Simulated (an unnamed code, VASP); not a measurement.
**MnI3 in VASP and in the unnamed code**

File INCAR:

```
SYSTEM = MnI3
ALGO = Normal ; EDIFF = 1E-6
ENCUT = 520 ; GGA = PE
ISIF = 2 ; ISMEAR = 0
ISPIN = 2 ; LASPH = .TRUE.
LCHARG = .TRUE. ; LDAU = .TRUE.
LDAUJ = 0 0 ; LDAUL = 2 -1
LDAUPRINT = 1 ; LDAUTYPE = 2
LDAUU = 3.9 0 ; LELF = .TRUE.
LMAXMIX = 4 ; LORBIT = 11
LREAL = .FALSE. ; LVHAR = .TRUE.
LWAVE = .FALSE. ; MAGMOM = 5.01 -0.15 -0.15 -0.15
NBANDS = 29 ; NELM = 150
PREC = Accurate ; SIGMA = 0.05
```

KPOINTS

```
k-points
0
G
  6 6 6
  0 0 0
```

The input POSCAR:

```
MnI3
1.0
    5.7107147180      0.0000000000      0.0000000000
    0.0000000000      5.7107147180      0.0000000000
    0.0000000000      0.0000000000      5.7107147180
Mn I
1 3
Direct
    0.0000000000      0.0000000000      0.0000000000
    0.5000000000      0.0000000000      0.0000000000
    0.0000000000      0.0000000000      0.5000000000
    0.0000000000      0.5000000000      0.0000000000
```

Input for the unnamed code:

```yaml
crystal:
  lattice:
    - [5.710714718, 0.0, 0.0]
    - [0.0, 5.710714718, 0.0]
    - [0.0, 0.0, 5.710714718]
  atoms:
    - { symbol: Mn, position: [0.0, 0.0, 0.0], spin: 5.04 }
    - { symbol: I, position: [0.5, 0.0, 0.0] }
    - { symbol: I, position: [0.0, 0.0, 0.5] }
    - { symbol: I, position: [0.0, 0.5, 0.0] }
basis:
  ecutwfc: 420
  ecutrho_ratio: 4
kpoints:
  mp_grid: { grid: [6, 6, 6] }
hamiltonian:
  xc: pbe
  hubbard:
    sites:
      - { species: Mn, l: d, u_eff: 3.9, starting_ns: start.occupation_matrices }
    ns_hold: { iters: 6 }
scf:
  occupations: { method: gaussian, width: 0.05 }
  lower_state_search: "off"
output:
  forces: true
  stress: true
  eigenvalues: true
  populations: true
  hubbard: { sites: [{ species: Mn, l: d }] }
magnetization:
  spin_polarized: true
```

Alike in both runs: task single point; functional PBE; k mesh 6 × 6 × 6; occupations gaussian, width 0.05 eV; collinear spin; Hubbard terms Mn d U = 3.9 eV.

|  | VASP | unnamed code |
| --- | --- | --- |
| version | VASP 6.6.1 | unnamed code |
| potentials or method | VASP PAW PBE potentials, release 64 (Mn_pv, I) | scalar-relativistic, plane waves, PAW |
| plane-wave cutoff (eV) | 520 | 420 |
| valence electrons in the cell | 34 | 66 |

```tsv
	VASP	unnamed code	unnamed code less VASP
gap on the k mesh at the Fermi level (eV)	none	none	-
pressure (GPa)	0.2	0.3	+0.19
net moment per atom (μB)	1.05	1.05	0.000
size of the moment on the site where the two differ most (μB)	4.51	4.55	+0.042
```

Site moments also hang on the region over which each program counts them. The programs project onto different local orbitals, so the same U acts differently, and such runs can settle in different states. A gap of «none» marks a metal or a gap that the smearing closes. VASP's potentials hold 34 valence electrons a cell and the unnamed code's 66, so a difference there can come from the potentials and not from the codes. The unnamed code's warnings: filled band counts differ across k points.

Spin-orbit coupling is off throughout.

Cost of the runs:

|  | VASP | unnamed code |
| --- | --- | --- |
| wall time | not given | 17 s |
| run on | 1 core | 2 threads |
| processor | Intel Xeon 6975P-C (Granite Rapids) | Arm Neoverse V2 |
| launch command | `mpirun -np 1 vasp_std > vasp.out` | `dft run input.yaml --threads 2 --pin off --max-ram 2662MiB --backend cpu --events-out ev --progress --plain --runs-dir out` |

Each run was timed once on a host shared with other jobs, which can slow it. A time includes anything else that the run computed. The unnamed code was a development build.
